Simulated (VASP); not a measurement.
Wanted: the native input for a VASP 6.6.1 run.

- Task: single point
- Functional: PBE
- Potentials or basis: VASP PAW PBE potentials, release 64 (Sn_d, O)
- Cutoff: 520 eV
- k mesh: 4 × 5 × 2
- Occupations: gaussian, width 0.2 eV
- Spin: no spin polarisation
- Dipole correction: no
- Further INCAR settings: ALGO = Normal; EDIFF = 1e-06; NBANDS = 42

The structure of SnO3 lies in POSCAR:

```
SnO3
1.0
    4.2722822074      0.0000000000     -0.0070675278
    0.0000000000      3.1618371552      0.0000000000
   -0.9628877090      0.0000000000      7.7120824737
Sn O
2 6
Direct
    0.2833283606      0.2500000000      0.6507505587
    0.7166716394      0.7500000000      0.3492494413
    0.5091129968      0.7500000000      0.8103474469
    0.1347144950      0.7500000000      0.8110007157
    0.2415104007      0.7500000000      0.4630698834
    0.4908870032      0.2500000000      0.1896525531
    0.8652855050      0.2500000000      0.1889992843
    0.7584895993      0.2500000000      0.5369301166
```

These files were run (other wordings do the same):

INCAR

```
ALGO = Normal ; EDIFF = 1E-6
ENCUT = 520 ; GGA = PE
ISIF = 2 ; ISMEAR = 0
LASPH = T ; LCHARG = F
LREAL = F ; LWAVE = F
NBANDS = 42 ; NELM = 100
PREC = Accurate ; SIGMA = 0.2
```

KPOINTS

```
k-points
0
Gamma
  4 5 2
```

Potentials or basis: VASP PAW PBE potentials, release 64 (Sn_d, O).

Command:

```console
$ cat potpaw_PBE.64/Sn_d/POTCAR potpaw_PBE.64/O/POTCAR > POTCAR
$ mpirun -np 1 vasp_std > vasp.out
```

Results of the run:

```
Pressure               : 0.6 GPa
Largest force          : 0.159 eV/Å
Band gap on the k mesh : 0.97 eV (least direct gap 1.15 eV)
```

Caveat: spin-orbit coupling is left out, which moves the levels of the heavy elements.

Run time: 30 s on 1 thread of Intel(R) Xeon(R) 6975P-C (Granite Rapids) (shared host), peak memory 0.22 GiB.
